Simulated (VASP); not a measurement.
# MgS (R-3m) in VASP: single point with PBEsol

Aim: the single point of MgS with PBEsol.

Everything below comes from runs of VASP 6.6.1. Logs are shortened: lines on timing, memory, paths and dates and some standing lists are left out, and cuts for length are marked.

### 1 The cell of the first run

The structure is trigonal, space group R-3m (No. 166). Conventional cell: a = 3.701 Å, b = 3.701 Å, c = 8.926 Å, α = 90.00°, β = 90.00°, γ = 120.00°. Within 3.4 Å of Mg (site symmetry -3m) lie 6 S at 2.60 Å. S (site symmetry -3m) has 6 Mg at 2.60 Å within 3.4 Å.

### 2 Single point, PBEsol (strained cell)

Input file INCAR:

```
  ALGO = Normal
  EDIFF = 1E-6
  ENCUT = 600
  GGA = PS
  GGA_COMPAT = F
  ISIF = 2
  ISMEAR = 0
  LASPH = T
  LCHARG = F
  LREAL = F
  LWAVE = F
  NBANDS = 11
  NELM = 120
  PREC = Accurate
  SIGMA = 0.02
```

Input file KPOINTS:

```
k-points
0
Gamma
  6 6 6
```

Input file POSCAR:

```
MgS
1.0
   -0.0268857520      2.5902363876      2.5902363876
    2.5902363876     -0.0268857520      2.5902363876
    2.5902363876      2.5902363876     -0.0268857520
Mg S
1 1
Direct
    0.0000000000      0.0000000000      0.0000000000
    0.5000000000      0.5000000000      0.5000000000
```

Potentials or basis: VASP PAW PBE potentials, release 64 (Mg, S).

Command:

```sh
$ cat potpaw_PBE.64/Mg/POTCAR potpaw_PBE.64/S/POTCAR > POTCAR
$ mpirun -np 1 vasp_std > vasp.out
```

OUTCAR:

```text
EDIFF = 1E-6
   ENCUT = 600
   GGA = PS
   ISIF = 2
   ISMEAR = 0
   LASPH = T
   LREAL = F
   NELM = 120
   PREC = Accurate

 ion  position               nearest neighbor table
   1  0.000  0.000  0.000-   2 2.60   2 2.60   2 2.60   2 2.60   2 2.60   2 2.60
   2  0.500  0.500  0.500-   1 2.60   1 2.60   1 2.60   1 2.60   1 2.60   1 2.60

  LATTYP: Found a trigonal (rhomboedric) cell.
 ALAT       =     3.6632460921
 COS(alpha) =     0.4895939744

  Lattice vectors:

 A1 = (  -0.0268857520,   2.5902363876,   2.5902363876)
 A2 = (   2.5902363876,  -0.0268857520,   2.5902363876)
 A3 = (   2.5902363876,   2.5902363876,  -0.0268857520)

Analysis of symmetry for initial positions (statically):
=====================================================================
 Subroutine PRICEL returns:
 Original cell was already a primitive cell.

 Routine SETGRP: Setting up the symmetry group for a
 trigonal (rhombohedral) supercell.

 Subroutine GETGRP returns: Found 12 space group operations
 (whereof 12 operations were pure point group operations)
 out of a pool of 12 trial point group operations.

The static configuration has the point symmetry D_3d.

Analysis of symmetry for dynamics (positions and initial velocities):
=====================================================================
 Subroutine PRICEL returns:
 Original cell was already a primitive cell.

 Routine SETGRP: Setting up the symmetry group for a
 trigonal (rhombohedral) supercell.

 Subroutine GETGRP returns: Found 12 space group operations
 (whereof 12 operations were pure point group operations)
 out of a pool of 12 trial point group operations.

The dynamic configuration has the point symmetry D_3d.

 Subroutine INISYM returns: Found 12 space group operations
 (whereof 12 operations are pure point group operations),
 and found     1 'primitive' translations

----------------------------------------------------------------------------------------

                                     Primitive cell

  volume of cell :      35.2986

  direct lattice vectors                    reciprocal lattice vectors
    -0.026885752  2.590236388  2.590236388    -0.190052861  0.192046234  0.192046234
     2.590236388 -0.026885752  2.590236388     0.192046234 -0.190052861  0.192046234
     2.590236388  2.590236388 -0.026885752     0.192046234  0.192046234 -0.190052861

  length of vectors
     3.663246092  3.663246092  3.663246092     0.331486956  0.331486956  0.331486956

  position of ions in fractional coordinates (direct lattice)
[... 88 lines left out ...]
   TEBEG  =    0.0;   TEEND  =   0.0 temperature during run
   PSTRESS=    0.0 pullay stress
   NELECT =       8.0000    total number of electrons
   NUPDOWN=      -1.0000    fix difference up-down
   EMIN   =  10.00;   EMAX   =-10.00  energy-range for DOS
   EFERMI =   0.00;   METHOD = LEGACY
   ISMEAR =     0;   SIGMA  =   0.02  broadening in eV -4-tet -1-fermi 0-gaus
   EFERMI_NEDOS =   21; number of points for ismear=-14 and -15
   IALGO  =     38    algorithm
   IMIX   =      4    mixing-type and parameters
     AMIX     =   0.40;   BMIX     =  1.00
     AMIX_MAG =   1.60;   BMIX_MAG =  1.00
  volume/ion in A,a.u.               =      17.65       119.10
  Fermi-wavevector in a.u.,A,eV,Ry     =   0.998127  1.886186 13.554895  0.996257
  Thomas-Fermi vector in A             =   2.130329
   LORBIT       =      0    0 simple, 1 ext, 2 COOP (PROOUT), +10 PAW based schemes
   GGA     = PS    functional components
   LHFCALC =     F    Hartree Fock is set to
   AEXX    =    0.0000 exact exchange contribution
   IVDW    =     0    specifies the selected vdW correction
   LEPSILON=     F    determine dielectric tensor
   LRPA    =     F    only Hartree local field effects (RPA)
 non-spin polarized calculation
 Gauss-broadening in eV      SIGMA  =   0.02
  energy-cutoff  :      600.00
  volume of cell :       35.30
 maximum number of plane-waves:      1217
 NGX is ok and might be reduce to    30

 number of electron       7.9999999 magnetization

 Free energy of the ion-electron system (eV)
  ---------------------------------------------------
  ext. energy  EPLUGINS =         0.00000000
  ---------------------------------------------------
  free energy    TOTEN  =        -9.06839628 eV

  energy without entropy =       -9.06839628  energy(sigma->0) =       -9.06839628

 E-fermi :   3.8688     XC(G=0):  -9.8267

 val. band max:        3.7508839017   @ k =   0.0000   0.0000   0.0000
 cond. band min:       6.3509236039   @ k =   0.5000   0.5000  -0.0000
 fundamental gap:      2.6000397022
 Fermi energy:         3.8688482685

 k-point     1 :       0.0000    0.0000    0.0000
  band No.  band energies     occupation
      1      -9.0120      2.00000
      2       3.6123      2.00000
      3       3.6123      2.00000
      4       3.7509      2.00000
      5       7.2270      0.00000
      6      11.4242      0.00000
      7      11.4242      0.00000
      8      11.6950      0.00000
      9      13.9669      0.00000
     10      13.9669      0.00000
     11      15.9360      0.00000
[... 309 lines left out ...]
 k-point    24 :      -0.3333    0.5000    0.1667
  band No.  band energies     occupation
      1      -7.2803      2.00000
      2      -0.1453      2.00000
      3       1.0351      2.00000
      4       1.4211      2.00000
      5       7.9994      0.00000
      6       9.7597      0.00000
      7      12.7094      0.00000
      8      13.3600      0.00000
      9      17.3131      0.00000
     10      18.5806      0.00000
     11      19.0088      0.00000

 [... further k-points ...]

------------------------ aborting loop because EDIFF is reached ----------------------------------------

  FORCE on cell =-STRESS in cart. coord.  units (eV):
  Direction    XX          YY          ZZ          XY          YZ          ZX
  --------------------------------------------------------------------------------------
  -------------------------------------------------------------------------------------
  Total       -0.2798613     -0.2798613     -0.2798613      0.1197809      0.1197809      0.1197809
  in kB      -12.7026960    -12.7026960    -12.7026960      5.4367669      5.4367669      5.4367669
  external PRESSURE =     -12.7026960 kB  Pullay stress =       0.0000000 kB

 VOLUME and BASIS-vectors are now :
 -----------------------------------------------------------------------------
  energy-cutoff  :      600.00
  volume of cell :       35.30
      direct lattice vectors                 reciprocal lattice vectors
    -0.026885752  2.590236388  2.590236388    -0.190052861  0.192046234  0.192046234
     2.590236388 -0.026885752  2.590236388     0.192046234 -0.190052861  0.192046234
     2.590236388  2.590236388 -0.026885752     0.192046234  0.192046234 -0.190052861

 POSITION                                       TOTAL-FORCE (eV/Angst)
 -----------------------------------------------------------------------------------
      0.00000      0.00000      0.00000        -0.000000      0.000000     -0.000000
      2.57679      2.57679      2.57679         0.000000     -0.000000      0.000000
 -----------------------------------------------------------------------------------
    total drift:                               -0.000000     -0.000000      0.000000

  FREE ENERGIE OF THE ION-ELECTRON SYSTEM (eV)
  ---------------------------------------------------
  free  energy   TOTEN  =        -9.0683962845 eV

  energy  without entropy=       -9.0683962845  energy(sigma->0) =       -9.06839628
```

stdout:

```text
POSCAR found type information on POSCAR MgS
 POSCAR found :  2 types and       2 ions
 scaLAPACK will be used
 -----------------------------------------------------------------------------
|                                                                             |
|                                                                             |
|     You enforced a specific xc type in the INCAR file but a different       |
|     I HOPE YOU KNOW WHAT YOU ARE DOING!                                     |
|                                                                             |
 -----------------------------------------------------------------------------

 LDA part: xc-table for (Slater+PW92), standard interpolation
 POSCAR, INCAR and KPOINTS ok, starting setup
 FFT: planning ... GRIDC
 FFT: planning ... GRID_SOFT
 FFT: planning ... GRID
 WAVECAR not read
 entering main loop
```

Wall time 18 s (1 thread of Intel Xeon 8481C, shared host); peak memory 0.17 GiB.

Results:

| Property | Result |
| --- | --- |
| Free energy | -9.0684 eV |
| Pressure | -1.3 GPa |
| Band gap on the k mesh | 2.60 eV (least direct gap 3.48 eV) |

Caveat: the cell differs from its parent crystal (strained cell); the PAW data sets were made with another functional, which shifts forces and pressure a little. A k mesh can miss the band edges.
